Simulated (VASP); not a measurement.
# IrF (P6/mmm) in VASP: single point with PBE

Aim: the single point of IrF with PBE.

Everything below comes from runs of VASP 6.6.1. Logs are shortened: lines on timing, memory, paths and dates and some standing lists are left out, and cuts for length are marked.

### Step 1. The cell of the first run

Symmetry: P6/mmm, No. 191, hexagonal system. Conventional cell: a = 2.706 Å, b = 2.706 Å, c = 4.026 Å, α = 90.00°, β = 90.00°, γ = 120.00°. Within 2.8 Å of Ir (site symmetry 6/mmm) lie 2 F at 2.01 Å and 6 Ir at 2.71 Å. F (site symmetry 6/mmm) has 2 Ir at 2.01 Å and 6 F at 2.71 Å within 2.8 Å.

### Step 2. Single point, PBE

Input file INCAR:

```
PREC = Accurate
ENCUT = 600
EDIFF = 1E-6
ISMEAR = 0
SIGMA = 0.1
LREAL = False
LASPH = True
NELM = 120
ALGO = Normal
ISIF = 2
LWAVE = False
LCHARG = False
GGA = PE
NBANDS = 15
GGA_COMPAT = False
```

Input file KPOINTS:

```
Automatic mesh
0
Gamma
  24 24 14
```

Input file POSCAR:

```
IrF
1.0
    2.7060559977      0.0000000000      0.0000000000
   -1.3530279988      2.3435132381      0.0000000000
    0.0000000000      0.0000000000      4.0257368872
Ir F
1 1
Direct
    0.0000000000      0.0000000000      0.5000000000
    0.0000000000      0.0000000000      0.0000000000
```

Potentials or basis: VASP PAW PBE potentials, release 64 (Ir, F).

Started as:

```sh
cat potpaw_PBE.64/Ir/POTCAR potpaw_PBE.64/F/POTCAR > POTCAR
mpirun -np 1 vasp_std > vasp.out
```

OUTCAR:

```text
PREC = Accurate
   ENCUT = 600
   EDIFF = 1E-6
   ISMEAR = 0
   LREAL = False
   LASPH = True
   NELM = 120
   ISIF = 2
   GGA = PE

 ion  position               nearest neighbor table
   1  0.000  0.000  0.500-   2 2.01   2 2.01
   2  0.000  0.000  0.000-   1 2.01   1 2.01

  LATTYP: Found a hexagonal cell.
 ALAT       =     2.7060559977
 C/A-ratio  =     1.4876768591

  Lattice vectors:

 A1 = (   2.7060559977,   0.0000000000,   0.0000000000)
 A2 = (  -1.3530279988,   2.3435132381,   0.0000000000)
 A3 = (   0.0000000000,   0.0000000000,   4.0257368872)

Analysis of symmetry for initial positions (statically):
=====================================================================
 Subroutine PRICEL returns:
 Original cell was already a primitive cell.

 Routine SETGRP: Setting up the symmetry group for a
 hexagonal supercell.

 Subroutine GETGRP returns: Found 24 space group operations
 (whereof 24 operations were pure point group operations)
 out of a pool of 24 trial point group operations.

The static configuration has the point symmetry D_6h.

Analysis of symmetry for dynamics (positions and initial velocities):
=====================================================================
 Subroutine PRICEL returns:
 Original cell was already a primitive cell.

 Routine SETGRP: Setting up the symmetry group for a
 hexagonal supercell.

 Subroutine GETGRP returns: Found 24 space group operations
 (whereof 24 operations were pure point group operations)
 out of a pool of 24 trial point group operations.

The dynamic configuration has the point symmetry D_6h.

 Subroutine INISYM returns: Found 24 space group operations
 (whereof 24 operations are pure point group operations),
 and found     1 'primitive' translations

----------------------------------------------------------------------------------------

                                     Primitive cell

  volume of cell :      25.5299

  direct lattice vectors                    reciprocal lattice vectors
     2.706055998  0.000000000  0.000000000     0.369541503  0.213354886  0.000000000
    -1.353027999  2.343513238  0.000000000     0.000000000  0.426709772  0.000000000
     0.000000000  0.000000000  4.025736887     0.000000000  0.000000000  0.248401728

  length of vectors
     2.706055998  2.706055998  4.025736887     0.426709772  0.426709772  0.248401728

  position of ions in fractional coordinates (direct lattice)
     0.000000000  0.000000000  0.500000000
     0.000000000  0.000000000  0.000000000

  ion indices of the primitive-cell ions
   primitive index   ion index
                 1           1
                 2           2

----------------------------------------------------------------------------------------

 KPOINTS: Automatic mesh

Automatic generation of k-mesh.
 Grid dimensions read from file:
 generate k-points for:   24   24   14

 Generating k-lattice:

  Cartesian coordinates                     Fractional coordinates (reciprocal lattice)
     0.015397563  0.008889787  0.000000000     0.041666667 -0.000000000  0.000000000
     0.000000000  0.017779574  0.000000000     0.000000000  0.041666667  0.000000000
     0.000000000  0.000000000  0.017742981     0.000000000  0.000000000  0.071428571

  Length of vectors
     0.017779574  0.017779574  0.017742981

  Shift w.r.t. Gamma in fractional coordinates (k-lattice)
     0.000000000  0.000000000  0.000000000

 Subroutine IBZKPT returns following result:
 ===========================================

 Found    488 irreducible k-points:

 Following reciprocal coordinates:
            Coordinates               Weight
  0.000000  0.000000  0.000000      1.000000
  0.041667  0.000000  0.000000      6.000000
  0.083333  0.000000  0.000000      6.000000
  0.125000 -0.000000  0.000000      6.000000
  0.166667 -0.000000  0.000000      6.000000
  0.208333 -0.000000  0.000000      6.000000
[... 16 lines left out ...]
  0.416667  0.041667  0.000000     12.000000
  0.458333  0.041667  0.000000     12.000000
 [... further k-points ...]
   k-points           NKPTS =    488   k-points in BZ     NKDIM =    488   number of bands    NBANDS=     15
   number of dos      NEDOS =    301   number of ions     NIONS =      2
   total plane-waves  NPLWV =  18432
   dimension x,y,z NGX =    24 NGY =   24 NGZ =   32
   dimension x,y,z NGXF=    48 NGYF=   48 NGZF=   64
   ions per type =               1   1
   NGX,Y,Z   is equivalent  to a cutoff of  14.74, 14.74, 13.21 a.u.
   NGXF,Y,Z  is equivalent  to a cutoff of  29.49, 29.49, 26.43 a.u.
 SYSTEM =  unknown system
   PREC   = accura    normal or accurate (medium, high low for compatibility)
   ISTART =      0    job   : 0-new  1-cont  2-samecut
   ICHARG =      2    charge: 1-file 2-atom 10-const
   ISPIN  =      1    spin polarized calculation?
   LNONCOLLINEAR =      F non collinear calculations
   LSORBIT =      F    spin-orbit coupling
   LASPH  =      T    aspherical Exc in radial PAW
   ENCUT  =  600.0 eV  44.10 Ry    6.64 a.u.   5.40  5.40  8.04*2*pi/ulx,y,z
   NELM   =    120;   NELMIN=  2; NELMDL= -5     # of ELM steps
   EDIFF  = 0.1E-05   stopping-criterion for ELM
   LREAL  =      F    real-space projection
   EDIFFG = 0.1E-04   stopping-criterion for IOM
   NSW    =      0    number of steps for IOM
   IBRION =     -1    ionic relax: 0-MD 1-quasi-New 2-CG
   NFREE  =      0    steps in history (QN), initial steepest desc. (CG)
   ISIF   =      2    stress and relaxation
   ISYM   =      2    0-nonsym 1-usesym 2-fastsym
   POTIM  = 0.5000    time-step for ionic-motion
   TEBEG  =    0.0;   TEEND  =   0.0 temperature during run
   PSTRESS=    0.0 pullay stress
   NELECT =      16.0000    total number of electrons
   NUPDOWN=      -1.0000    fix difference up-down
   EMIN   =  10.00;   EMAX   =-10.00  energy-range for DOS
   EFERMI =   0.00;   METHOD = LEGACY
   ISMEAR =     0;   SIGMA  =   0.10  broadening in eV -4-tet -1-fermi 0-gaus
   EFERMI_NEDOS =   21; number of points for ismear=-14 and -15
   IALGO  =     38    algorithm
   IMIX   =      4    mixing-type and parameters
     AMIX     =   0.40;   BMIX     =  1.00
     AMIX_MAG =   1.60;   BMIX_MAG =  1.00
  volume/ion in A,a.u.               =      12.76        86.14
  Fermi-wavevector in a.u.,A,eV,Ry     =   1.400979  2.647466 26.704729  1.962742
  Thomas-Fermi vector in A             =   2.523886
   LORBIT       =      0    0 simple, 1 ext, 2 COOP (PROOUT), +10 PAW based schemes
   GGA     = PE    functional components
   LHFCALC =     F    Hartree Fock is set to
   AEXX    =    0.0000 exact exchange contribution
   IVDW    =     0    specifies the selected vdW correction
   LEPSILON=     F    determine dielectric tensor
   LRPA    =     F    only Hartree local field effects (RPA)
 non-spin polarized calculation
 Gauss-broadening in eV      SIGMA  =   0.10
  energy-cutoff  :      600.00
  volume of cell :       25.53
 maximum number of plane-waves:       880
 NGX is ok and might be reduce to    24

 number of electron      15.9999998 magnetization

 Free energy of the ion-electron system (eV)
  ---------------------------------------------------
  ext. energy  EPLUGINS =         0.00000000
  ---------------------------------------------------
  free energy    TOTEN  =       -11.51589260 eV

  energy without entropy =      -11.50740874  energy(sigma->0) =      -11.51165067

 E-fermi :   5.6356     XC(G=0): -12.0118

 val. band max:        5.6344390132   @ k =   0.3333   0.0833   0.5000
 cond. band min:       5.6356037669   @ k =   0.3333   0.2917   0.0000
 fundamental gap:      0.0011647537
 Fermi energy:         5.6355579520

 k-point     1 :       0.0000    0.0000    0.0000
  band No.  band energies     occupation
      1     -19.3785      2.00000
      2      -1.9063      2.00000
      3      -1.6637      2.00000
      4       1.5483      2.00000
      5       1.5483      2.00000
      6       2.9824      2.00000
      7       2.9824      2.00000
      8       5.3757      1.99976
      9       5.3757      1.99976
     10       5.4997      1.94537
     11      12.8744      0.00000
     12      17.6204      0.00000
     13      22.0925      0.00000
     14      30.1083      0.00000
     15      30.1083      0.00000

 k-point     2 :       0.0417    0.0000    0.0000
  band No.  band energies     occupation
      1     -19.3697      2.00000
      2      -1.8388      2.00000
      3      -1.6555      2.00000
      4       1.5086      2.00000
      5       1.5388      2.00000
      6       2.9392      2.00000
      7       3.0402      2.00000
      8       5.2752      2.00000
      9       5.3612      1.99990
     10       5.5220      1.89162
     11      13.0141      0.00000
     12      17.6770      0.00000
     13      22.1959      0.00000
     14      29.7134      0.00000
     15      29.9819      0.00000

 k-point     3 :       0.0833    0.0000    0.0000
  band No.  band energies     occupation
      1     -19.3437      2.00000
      2      -1.6439      2.00000
      3      -1.6311      2.00000
      4       1.3971      2.00000
      5       1.5119      2.00000
      6       2.8219      2.00000
      7       3.2115      2.00000
      8       4.9975      2.00000
      9       5.3189      1.99999
     10       5.5862      1.51458
     11      13.4076      0.00000
     12      17.8427      0.00000
     13      22.4702      0.00000
     14      28.8723      0.00000
     15      29.6315      0.00000
[... 343 lines left out ...]
 k-point    23 :       0.4167    0.0417    0.0000
  band No.  band energies     occupation
      1     -18.8520      2.00000
      2      -1.0123      2.00000
      3      -1.0089      2.00000
      4      -0.1707      2.00000
      5       1.0790      2.00000
      6       1.6694      2.00000
      7       4.5606      2.00000
      8       5.6090      1.29293
      9       6.8284      0.00000
     10       8.6370      0.00000
     11      14.9818      0.00000
     12      19.1080      0.00000
     13      21.2214      0.00000
     14      22.4762      0.00000
     15      23.4255      0.00000

 k-point    24 :       0.4583    0.0417    0.0000
  band No.  band energies     occupation
      1     -18.8327      2.00000
      2      -1.0587      2.00000
      3      -0.9750      2.00000
      4      -0.2375      2.00000
      5       1.0635      2.00000
      6       1.5624      2.00000
      7       4.5343      2.00000
      8       5.7765      0.04628
      9       7.0428      0.00000
     10       9.3140      0.00000
     11      14.0269      0.00000
     12      19.3060      0.00000
     13      21.3807      0.00000
     14      22.4495      0.00000
     15      23.0488      0.00000

 [... further k-points ...]

------------------------ aborting loop because EDIFF is reached ----------------------------------------

  FORCE on cell =-STRESS in cart. coord.  units (eV):
  Direction    XX          YY          ZZ          XY          YZ          ZX
  --------------------------------------------------------------------------------------
  -------------------------------------------------------------------------------------
  Total       -0.0017853     -0.0017853      0.3071907     -0.0000000      0.0000000      0.0000000
  in kB       -0.1120372     -0.1120372     19.2783147     -0.0000000      0.0000000      0.0000000
  external PRESSURE =       6.3514135 kB  Pullay stress =       0.0000000 kB

 VOLUME and BASIS-vectors are now :
 -----------------------------------------------------------------------------
  energy-cutoff  :      600.00
  volume of cell :       25.53
      direct lattice vectors                 reciprocal lattice vectors
     2.706055998  0.000000000  0.000000000     0.369541503  0.213354886  0.000000000
    -1.353027999  2.343513238  0.000000000     0.000000000  0.426709772  0.000000000
     0.000000000  0.000000000  4.025736887     0.000000000  0.000000000  0.248401728

 POSITION                                       TOTAL-FORCE (eV/Angst)
 -----------------------------------------------------------------------------------
      0.00000      0.00000      2.01287         0.000000      0.000000      0.000000
      0.00000      0.00000      0.00000        -0.000000      0.000000      0.000000
 -----------------------------------------------------------------------------------
    total drift:                               -0.000000     -0.000000      0.000000

  FREE ENERGIE OF THE ION-ELECTRON SYSTEM (eV)
  ---------------------------------------------------
  free  energy   TOTEN  =       -11.5158926039 eV

  energy  without entropy=      -11.5074087438  energy(sigma->0) =      -11.51165067
```

Run time: 3.7 min. Hardware: 1 thread of Intel Xeon 8481C, shared host; peak memory 0.35 GiB.

What came out:

```
Free energy            : -11.5159 eV
Pressure               : 0.6 GPa
Band gap on the k mesh : zero (bands 8 and 9 overlap by 2.46 eV)
```

Caveat: spin-orbit coupling is left out, which moves the levels of the heavy elements.
